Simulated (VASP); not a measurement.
A run of VASP 6.6.1 is set up as follows.

INCAR

```
SYSTEM = In
ALGO = Normal
EDIFF = 1E-6
ENCUT = 520
GGA = PE
ISIF = 2
ISMEAR = -1
LASPH = .True.
LCHARG = .False.
LREAL = .False.
LWAVE = .False.
NBANDS = 12
NELM = 60
PREC = Accurate
SIGMA = 0.1
```

File KPOINTS:

```
k-points
0
Gamma
  18 18 22
  0 0 0
```

Contents of POSCAR:

```
In
1.0
   -1.6482196953      1.6973407397      2.5249786579
    1.6973407397     -1.6482196953      2.5249786579
    1.6043570344      1.6043570344     -2.4927011853
In
1
Direct
    0.0000000000      0.0000000000      0.0000000000
```

Potentials or basis: VASP PAW PBE potentials, release 64 (In_d).

Run with:

```bash
$ cat potpaw_PBE.64/In_d/POTCAR > POTCAR
$ mpirun -np 1 vasp_std > vasp.out
```

What does it give for the band gap on the k mesh?

Zero (an odd number of electrons rules out a gap without spin polarisation).

Predict the pressure.

0.0 GPa.

Stress tensor (GPa, compression positive):
```
 0.03  0.05 -0.12
 0.05  0.03 -0.12
-0.12 -0.12 -0.13
```

Caveat: spin-orbit coupling is left out, which moves the levels of the heavy elements.

The PBE single point behind this took 7.9 min of wall time on one MPI rank of Intel Xeon 8481C. The host was shared, so the time is rough.
